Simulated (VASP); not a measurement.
Set up this calculation in VASP 6.6.1, as the native input.

- Task: single point
- Functional: PBE
- Potentials or basis: VASP PAW PBE potentials, release 64 (Cm, As)
- Cutoff: 500 eV
- k mesh: 6 × 6 × 6
- Occupations: gaussian, width 0.05 eV
- Spin: collinear spin
- Starting moments: [7.44, -0.13] μB
- Hubbard terms: Cm f U = 2.0 eV
- Dipole correction: no
- Further INCAR settings: ALGO = Normal; EDIFF = 1e-06; NBANDS = 22

The structure of CmAs lies in POSCAR:

```
CmAs
1.0
    0.0000000000      2.9303298629      2.9303298629
    2.9303298629      0.0000000000      2.9303298629
    2.9303298629      2.9303298629      0.0000000000
Cm As
1 1
Direct
    0.5000000000      0.5000000000      0.5000000000
    0.0000000000      0.0000000000      0.0000000000
```

These files were run (other wordings do the same):

INCAR

```
ALGO = Normal
EDIFF = 1E-6
ENCUT = 500
GGA = PE
GGA_COMPAT = F
ISIF = 2
ISMEAR = 0
ISPIN = 2
LASPH = T
LCHARG = F
LDAU = T
LDAUJ = 0 0
LDAUL = 3 -1
LDAUPRINT = 1
LDAUTYPE = 2
LDAUU = 2 0
LMAXMIX = 6
LORBIT = 11
LREAL = F
LWAVE = F
MAGMOM = 7.44 -0.13
NBANDS = 22
NELM = 200
PREC = Accurate
SIGMA = 0.05
```

KPOINTS

```
k-points
0
Gamma
  6 6 6
```

Potentials or basis: VASP PAW PBE potentials, release 64 (Cm, As).

Run with:

```console
$ cat potpaw_PBE.64/Cm/POTCAR potpaw_PBE.64/As/POTCAR > POTCAR
$ mpirun -np 1 vasp_std > vasp.out
```

It gave:

| Property | Result |
| --- | --- |
| Pressure | 3.4 GPa |
| Band gap on the k mesh | zero (filled and empty bands overlap) |
| Net moment | 6.97 μB per cell |
| Site moments | Cm +6.83; As -0.11 μB |
| Valence electrons inside the program's atomic spheres | Cm 16.16; As 2.89 |

Caveat: the magnetic or orbital state may not be the lowest; the cell stands under pressure; spin-orbit coupling is left out, which moves the levels of the heavy elements; the U is typed as a test and isn't derived for this compound.

Wall time 2.4 min on 1 thread of Intel Xeon 8259CL, on a shared host, peak memory 0.22 GiB.
